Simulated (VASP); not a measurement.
Write the native input for VASP 6.6.1 that does the following.

```
Task                   : relaxation of cell and atoms
Functional             : PBE
Potentials or basis    : VASP PAW PBE potentials, release 64 (Na_sv, C)
Cutoff                 : 1130 eV
k mesh                 : 6 × 6 × 6
Occupations            : gaussian, width 0.02 eV
Spin                   : no spin polarisation
Dipole correction      : no
Further INCAR settings : ALGO = Normal; EDIFF = 1e-07; IBRION = 2; EDIFFG = -0.01; NSW = 100; ISIF = 3
```

The structure of Na2C3 lies in POSCAR:

```
Na2C3
1.0
    5.4229650045      0.0000000000      0.0000000000
   -2.7114825022      4.6964254577      0.0000000000
    0.0000000000      0.0000000000      4.2809875547
Na C
2 3
Direct
    0.3333333333      0.6666666667      0.4163168402
    0.6666666667      0.3333333333      0.5836831598
    0.1515281068      0.0000000000      0.5000000000
    0.0000000000      0.1515281068      0.5000000000
    0.8484718932      0.8484718932      0.5000000000
```

The cell was generated, and may not be a known phase.

One way to write it, as run:

INCAR

```
SYSTEM = Na2C3
  PREC = Accurate
  ENCUT = 1130
  EDIFF = 1E-7
  ISMEAR = 0
  SIGMA = 0.02
  LREAL = .FALSE.
  LASPH = .TRUE.
  NELM = 120
  ALGO = Normal
  ISIF = 3
  LWAVE = .FALSE.
  LCHARG = .FALSE.
  GGA = PE
  IBRION = 2
  NSW = 100
  EDIFFG = -0.01
  GGA_COMPAT = .FALSE.
  NELMIN = 4
```

KPOINTS

```
regular mesh
0
G
  6 6 6
  0 0 0
```

Potentials or basis: VASP PAW PBE potentials, release 64 (Na_sv, C).

Launch:

```console
$ cat potpaw_PBE.64/Na_sv/POTCAR potpaw_PBE.64/C/POTCAR > POTCAR
$ mpirun -np 1 vasp_std > vasp.out
```

It gave:

```json
{
 "Relaxed volume": "22.26 Å³/atom",
 "Relaxed cell": "a = 5.419 Å, b = 5.419 Å, c = 4.375 Å, α = 90.00°, β = 90.00°, γ = 120.00°",
 "Space group after relaxing (to 0.1 Å)": "P321 (No. 150)",
 "Energy gained by relaxing": "0.3 meV/atom",
 "Ionic steps": "17",
 "Pressure after relaxing": "0.0 GPa",
 "Largest force after relaxing": "0.003 eV/Å",
 "Band gap on the k mesh": "2.02 eV"
}
```

Run time: 16 min on 1 thread of AMD EPYC 9R45 96-Core Processor (Zen 5), on a shared host, peak memory 0.52 GiB.
